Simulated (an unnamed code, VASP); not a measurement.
## One calculation of AlNi, two programs

INCAR

```
ALGO = Normal
EDIFF = 1E-6
ENCUT = 600
GGA = PS
GGA_COMPAT = F
ISIF = 2
ISMEAR = 0
LASPH = T
LCHARG = F
LREAL = F
LWAVE = F
NBANDS = 21
NELM = 120
PREC = Accurate
SIGMA = 0.15
```

Contents of KPOINTS:

```
k-points
0
Gamma
  18 18 18
```

POSCAR

```
AlNi
1.0
   -2.8621655520      0.0000000000     -2.8621655520
    0.0000000000     -2.8621655520     -2.8621655520
   -2.8621655520     -2.8621655520      0.0000000000
Al Ni
2 2
Direct
    0.5000000000      0.5000000000      0.4444130597
    0.0000000000      0.0000000000      0.0555869403
    0.2500000000      0.2500000000      0.2500000000
    0.7500000000      0.7500000000      0.7500000000
```

Input for the unnamed code:

```yaml
crystal:
  lattice:
    - [-2.862165552, 0.0, -2.862165552]
    - [0.0, -2.862165552, -2.862165552]
    - [-2.862165552, -2.862165552, 0.0]
  atoms:
    - { symbol: Al, position: [0.5, 0.5, 0.4444130597] }
    - { symbol: Al, position: [0.0, 0.0, 0.0555869403] }
    - { symbol: Ni, position: [0.25, 0.25, 0.25] }
    - { symbol: Ni, position: [0.75, 0.75, 0.75] }
basis:
  ecutwfc: 420
kpoints:
  mp_grid: { grid: [18, 18, 18] }
hamiltonian:
  xc: pbesol
scf:
  occupations: { method: gaussian, width: 0.15 }
output:
  forces: true
  stress: true
  eigenvalues: true
```

Change from the starting cell: mode 10 (343.1 1/cm) frozen in, largest displacement +0.225 Å.

Alike in both runs: task single point; functional PBEsol; k mesh 18 × 18 × 18; occupations gaussian, width 0.15 eV; no spin polarisation.

|  | VASP | unnamed code |
| --- | --- | --- |
| version | VASP 6.6.1 | unnamed code |
| potentials or method | VASP PAW PBE potentials, release 64 (Al, Ni) | scalar-relativistic, plane waves, PAW |
| plane-wave cutoff (eV) | 600 | 420 |
| valence electrons in the cell | 26 | 42 |

|  | VASP | unnamed code | unnamed code less VASP |
| --- | --- | --- | --- |
| gap on the k mesh at the Fermi level (eV) | none | none | - |
| pressure (GPa) | 5.8 | 5.6 | -0.20 |
| traceless stress, the component that is largest in VASP (GPa) | 2.49 | 2.51 | +0.028 |
| rms of the force components (eV/Å) | 1.169 | 1.164 | -0.0050 |

VASP's potentials were made for PBE, not for PBEsol. Atom by atom the forces differ by 0.005 eV/Å (rms over components). A gap of «none» marks a metal or a gap that the smearing closes. With one functional, cell and mesh, what is left measures potentials, basis and numerics. VASP's potentials hold 26 valence electrons a cell and the unnamed code's 42, so a difference there can come from the potentials and not from the codes.

How long it took:

|  | unnamed code | VASP |
| --- | --- | --- |
| wall time | 21 s | not given |
| run on | 2 threads | 1 core |
| processor | Arm Neoverse V2 | Intel Xeon Platinum 8375C (Ice Lake) |
| launch command | `dft run input.yaml --threads 2 --pin off --max-ram 5120MiB --backend cpu --events-out ev --progress --plain --runs-dir out` | `mpirun -np 1 vasp_std > vasp.out` |

Each time is that of a single run on a shared host, so it is rough. A run may also have computed things that aren't shown. The unnamed code was a development build.
